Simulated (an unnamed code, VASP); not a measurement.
# One calculation of ScIn2Se2, two programs

```
Sc In Se
1.0
     3.95000    0.00000    0.00000
    -1.97500    3.42080    0.00000
     0.00000    0.00000    8.88000
Sc In Se
1 2 2
Direct
  0.00000 0.00000 0.00000
  0.00000 0.00000 0.65800
  0.00000 0.00000 0.34200
  0.66667 0.33333 0.83000
  0.33333 0.66667 0.17000
```

Alike in both runs: task relaxation of cell and atoms; functional PBE; k mesh 5 × 5 × 2; occupations gaussian, width 0.2 eV; no spin polarisation.

|  | VASP | unnamed code |
| --- | --- | --- |
| version | VASP 6.6.1 | unnamed code |
| potentials or method | VASP PAW PBE potentials, release 64 (Sc_sv, In_d, Se), cutoff 600 eV | scalar-relativistic, plane waves, PAW |
| valence electrons in the cell | 49 | 69 |

|  | VASP | unnamed code | unnamed code less VASP |
| --- | --- | --- | --- |
| gap on the k mesh at the Fermi level, each at its own relaxed structure (eV) | none | none | - |
| relaxed volume (Å³/atom) | 27.91 | 27.80 | -0.108 |
| relaxed cell length with the largest relative difference (Å) | 11.168 | 11.134 | -0.0346 |

A gap of «none» marks a metal or a gap that the smearing closes. VASP's potentials hold 49 valence electrons a cell and the unnamed code's 69, so a difference there can come from the potentials and not from the codes.

The k mesh is coarse, so the values compare programs but aren't converged. Noted on VASP's run: the volume moved by over 15 %.

Cost of the runs:

- unnamed code: 29 s of wall time on 1 thread of an Intel Xeon 6975P-C (Granite Rapids), started by `dft run input.yaml --threads 1 --pin off --max-ram 2560MiB --backend cpu --events-out ev --progress --plain --runs-dir out`.

Each time is that of a single run on a host shared with other jobs, which can slow it. The unnamed code's time covers its whole relaxation, of 11 steps. The unnamed code was a development build. These times show the scale of the cost.
